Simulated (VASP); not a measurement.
# TiHSe2 in VASP: a series of runs, part 2 of 2

VASP 6.6.1. The steps go on from the part before.

## Step 3: Single point, PBE+D3(BJ), collinear spin

The input, INCAR:

```
SYSTEM = TiHSe2
  PREC = Accurate
  ENCUT = 400
  EDIFF = 1E-6
  ISMEAR = 0
  SIGMA = 0.1
  LREAL = .FALSE.
  LASPH = .TRUE.
  NELM = 200
  ALGO = Normal
  ISIF = 2
  LWAVE = .FALSE.
  LCHARG = .TRUE.
  ISPIN = 2
  MAGMOM = 0 0 0 1
  LORBIT = 11
  LMAXMIX = 4
  LDIPOL = .TRUE.
  IDIPOL = 3
  DIPOL = 0.5 0.5 0.311
  GGA = PE
  IVDW = 12
  LELF = .TRUE.
  LVHAR = .TRUE.
  LVACPOTAV = .TRUE.
  NBANDS = 24
  GGA_COMPAT = .FALSE.
  NELMDL = -8
```

The input, KPOINTS:

```
Automatic mesh
0
G
  9 9 1
  0 0 0
```

The input, POSCAR:

```
TiHSe2
1.0
    3.4841060086      0.0000000000      0.0000000000
   -1.7420530043      3.0173243129      0.0000000000
    0.0000000000      0.0000000000     20.1284963018
Ti Se H
1 2 1
Direct
    0.0000000000      0.0000000000      0.2764363551
    0.3333333333      0.6666666667      0.3541494702
    0.6666666667      0.3333333333      0.1987232399
    0.6666666667      0.3333333333      0.4127728260
```

Potentials or basis: VASP PAW PBE potentials, release 64 (Ti_sv, Se, H).

On the command line:

```
cat potpaw_PBE.64/Ti_sv/POTCAR potpaw_PBE.64/Se/POTCAR potpaw_PBE.64/H/POTCAR > POTCAR
mpirun -np 1 vasp_std > vasp.out
```

OUTCAR:

```text
SYSTEM = TiHSe2
   PREC = Accurate
   ENCUT = 400
   EDIFF = 1E-6
   ISMEAR = 0
   LREAL = .FALSE.
   LASPH = .TRUE.
   NELM = 200
   ISIF = 2
   ISPIN = 2
   LORBIT = 11
   GGA = PE
   IVDW = 12
   NELMDL = -8
 IVDW          = 12

 ion  position               nearest neighbor table
   1  0.000  0.000  0.276-   2 2.55   2 2.55   2 2.55   3 2.55   3 2.55   3 2.55
   2  0.333  0.667  0.354-   1 2.55   1 2.55   1 2.55
   3  0.667  0.333  0.199-   1 2.55   1 2.55   1 2.55
   4  0.667  0.333  0.413-

  LATTYP: Found a hexagonal cell.
 ALAT       =     3.4841060086
 C/A-ratio  =     5.7772341749

  Lattice vectors:

 A1 = (   3.4841060086,   0.0000000000,   0.0000000000)
 A2 = (  -1.7420530043,   3.0173243129,   0.0000000000)
 A3 = (   0.0000000000,   0.0000000000,  20.1284963018)

Analysis of symmetry for initial positions (statically):
=====================================================================
[... 844 lines left out ...]
 Edisp (eV)   -1.05062

 E8    (eV) :    -0.4653

  FORCE on cell =-STRESS in cart. coord.  units (eV):
  Direction    XX          YY          ZZ          XY          YZ          ZX
  --------------------------------------------------------------------------------------
  -------------------------------------------------------------------------------------
  Total      -0.41118    -0.41118     0.38915     0.00000     0.00000     0.00000
  in kB      -3.11326    -3.11326     2.94645     0.00000     0.00000     0.00000
  external pressure =       -1.09 kB  Pullay stress =        0.00 kB

 VOLUME and BASIS-vectors are now :
 -----------------------------------------------------------------------------
  energy-cutoff  :      400.00
  volume of cell :      211.60
      direct lattice vectors                 reciprocal lattice vectors
     3.484106009  0.000000000  0.000000000     0.287017673  0.165709731  0.000000000
    -1.742053004  3.017324313  0.000000000     0.000000000  0.331419462  0.000000000
     0.000000000  0.000000000 20.128496302     0.000000000  0.000000000  0.049680810

 POSITION                                       TOTAL-FORCE (eV/Angst)
 -----------------------------------------------------------------------------------
      0.00000      0.00000      5.56425         0.000000     -0.000000     -0.826502
     -0.00000      2.01155      7.12850        -0.000000     -0.000000      0.901809
      1.74205      1.00577      4.00000        -0.000000      0.000000      0.155707
      1.74205      1.00577      8.30850         0.000000     -0.000000     -0.231015
 -----------------------------------------------------------------------------------
    total drift:                               -0.000000     -0.000000     -0.000063

  FREE ENERGIE OF THE ION-ELECTRON SYSTEM (eV)
  ---------------------------------------------------
  free  energy   TOTEN  =       -20.5283052954 eV

  energy  without entropy=      -20.5214536417  energy(sigma->0) =      -20.52487947

 vacuum level on the upper side and lower side of the slab         3.147         3.250

 total charge

# of ion       s       p       d       tot
------------------------------------------
    1        2.178   6.158   1.873  10.210
    2        1.475   2.336   0.048   3.858
    3        1.474   2.356   0.035   3.865
    4        0.383   0.005   0.000   0.388
--------------------------------------------------
tot          5.509  10.856   1.957  18.321

 magnetization (x)

# of ion       s       p       d       tot
------------------------------------------
    1        0.006   0.009   0.314   0.330
    2        0.011  -0.048   0.016  -0.020
    3       -0.000  -0.012   0.003  -0.009
    4        0.239   0.001   0.000   0.240
--------------------------------------------------
tot          0.256  -0.050   0.334   0.540
```

OSZICAR:

```text
N       E                     dE             d eps       ncg     rms          rms(c)
DAV:   1     0.155634835227E+03    0.15563E+03   -0.10154E+04  1344   0.698E+02
DAV:   2     0.422686635929E+00   -0.15521E+03   -0.14942E+03  1344   0.202E+02
[... 21 lines left out ...]
DAV:  24    -0.194775775904E+02   -0.11378E-03   -0.36568E-06  1296   0.491E-03    0.200E-03
DAV:  25    -0.194776481787E+02   -0.70588E-04   -0.52197E-06  1192   0.570E-03    0.127E-03
DAV:  26    -0.194776692388E+02   -0.21060E-04   -0.13513E-06  1232   0.301E-03    0.787E-04
DAV:  27    -0.194776752045E+02   -0.59657E-05   -0.23005E-07  1112   0.138E-03    0.506E-04
DAV:  28    -0.194776812290E+02   -0.60245E-05   -0.36165E-07  1040   0.153E-03    0.290E-04
DAV:  29    -0.194776821154E+02   -0.88632E-06   -0.25504E-08   944   0.552E-04
   1 F= -.20528305E+02 E0= -.20524879E+02  d E =-.685165E-02  mag=     0.9315
```

stdout:

```text
POSCAR found type information on POSCAR TiSeH
 POSCAR found :  3 types and       4 ions
 scaLAPACK will be used
 LDA part: xc-table for (Slater+PW92), standard interpolation
 POSCAR, INCAR and KPOINTS ok, starting setup
 FFT: planning ... GRIDC
 FFT: planning ... GRID_SOFT
 FFT: planning ... GRID
 WAVECAR not read
 entering main loop
 -----------------------------------------------------------------------------
|                                                                             |
|           W    W    AA    RRRRR   N    N  II  N    N   GGGG   !!!           |
|           W    W   A  A   R    R  NN   N  II  NN   N  G    G  !!!           |
|           W    W  A    A  R    R  N N  N  II  N N  N  G       !!!           |
|           W WW W  AAAAAA  RRRRR   N  N N  II  N  N N  G  GGG   !            |
|           WW  WW  A    A  R   R   N   NN  II  N   NN  G    G                |
|           W    W  A    A  R    R  N    N  II  N    N   GGGG   !!!           |
|                                                                             |
|     Did not find any points to average over, which means that no vacuum     |
|     field-free region was found. Please increase the size of  your cell     |
|     in the dimension of the dipole correction to obtain accurate            |
|     workfunction values.                                                    |
|                                                                             |
 -----------------------------------------------------------------------------
```

Wall time 4.7 min (1 thread of Intel Xeon 8259CL, shared host); peak memory 0.37 GiB.

Results:

- Free energy: -20.5283 eV
- Largest force: 0.902 eV/Å
- Net moment: 0.93 μB per cell
- Site moments: Ti +0.33; Se -0.02, -0.01; H +0.24 μB
- Valence electrons inside the program's atomic spheres: Ti 10.21; Se 3.86, 3.87; H 0.39
- Dispersion energy per atom: -0.263 eV

Forces on the atoms (eV/Å):
```
Ti   0.000  0.000 -0.827
Se   0.000  0.000  0.902
Se   0.000  0.000  0.156
H    0.000  0.000 -0.231
```

Levels at points of the mesh, in eV from the Fermi level:
Spin up:
| k point | band 9 | band 10 | band 11 | band 12 | band 13 | band 14 | band 15 | band 16 | band 17 | band 18 |
| --- | --- | --- | --- | --- | --- | --- | --- | --- | --- | --- |
| (0.00, 0.00, 0.00) | -2.30 | -2.30 | 0.12 | 0.33 | 0.33 | 0.37 | 0.37 | 1.39 | 3.38 | 3.38 |
Spin down:
```csv
k point,band 8,band 9,band 10,band 11,band 12,band 13,band 14,band 15,band 16,band 17
"(0.00, 0.00, 0.00)",-2.38,-2.17,-2.17,0.33,0.33,0.67,0.67,0.68,2.47,3.49
```
